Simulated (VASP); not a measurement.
The system is ScAl2P3.

```
Sc Al P
1.0
     3.67992    0.00000    0.00000
     0.00000    3.67992    0.00000
     0.00000    0.00000    8.43226
Sc Al P
1 2 3
Direct
  0.00000 0.00000 0.84953
  0.00000 0.00000 0.27919
  0.50000 0.50000 0.61585
  0.00000 0.00000 0.54873
  0.00000 0.50000 0.08459
  0.50000 0.00000 0.08459
```

The cell was generated, and may not be a known phase.

```yaml
Program: VASP 6.6.1
Task: relaxation of cell and atoms
Functional: PBE
Potentials_or_basis: VASP PAW PBE potentials, release 64 (Sc_sv, Al, P)
Cutoff: 600 eV
k_mesh: 6 × 6 × 2
Occupations: gaussian, width 0.1 eV
Spin: no spin polarisation
```

At the start: pressure -1.0 GPa; volume 19.03 Å³/atom.

Question: How do energy, volume and symmetry change on relaxing?

Answer: Over 8 steps the energy falls by 7.2 meV/atom and the volume is 18.91 Å³/atom (-0.7 %); space group P4mm (No. 99, to 0.1 Å) before and after.

Step by step:
```
step  energy change (eV)  largest force (eV/Å)  pressure (GPa)  volume (Å³)
   1              0.0000                0.7307           -1.01       114.19
   2             -0.0342                0.2653            0.37       112.21
   3             -0.0354                0.1539            0.71       111.77
   4             -0.0405                0.0727            0.05       112.87
   5             -0.0407                0.0673           -0.08       113.10
   6             -0.0424                0.0540           -0.02       113.19
   7             -0.0431                0.0521            0.05       113.29
   8             -0.0433                0.0365           -0.04       113.44
```

Final structure:
```cif
data_structure
_symmetry_space_group_name_H-M 'P 1'
_symmetry_Int_Tables_number 1
_cell_length_a 3.6782
_cell_length_b 3.6782
_cell_length_c 8.3849
_cell_angle_alpha 90.000
_cell_angle_beta 90.000
_cell_angle_gamma 90.000
_cell_volume 113.44
loop_
_atom_site_label
_atom_site_type_symbol
_atom_site_fract_x
_atom_site_fract_y
_atom_site_fract_z
_atom_site_occupancy
Sc1 Sc 0.00000 0.00000 0.85671 1
Al1 Al 0.00000 0.00000 0.27337 1
Al2 Al 0.50000 0.50000 0.61949 1
P1 P 0.00000 0.00000 0.54569 1
P2 P 0.00000 0.50000 0.08361 1
P3 P 0.50000 0.00000 0.08361 1
```

Caveat: the k points lie up to 0.37 Å⁻¹ apart in the final cell, too coarse for converged energies and pressures of a metal.

The PBE cell relaxation behind this (6 atoms in its input) needed 4.3 min (wall time) on one MPI rank of Intel Xeon Platinum 8375C (Ice Lake). The command was `mpirun -np 1 vasp_std > vasp.out`. The host was shared with other jobs.
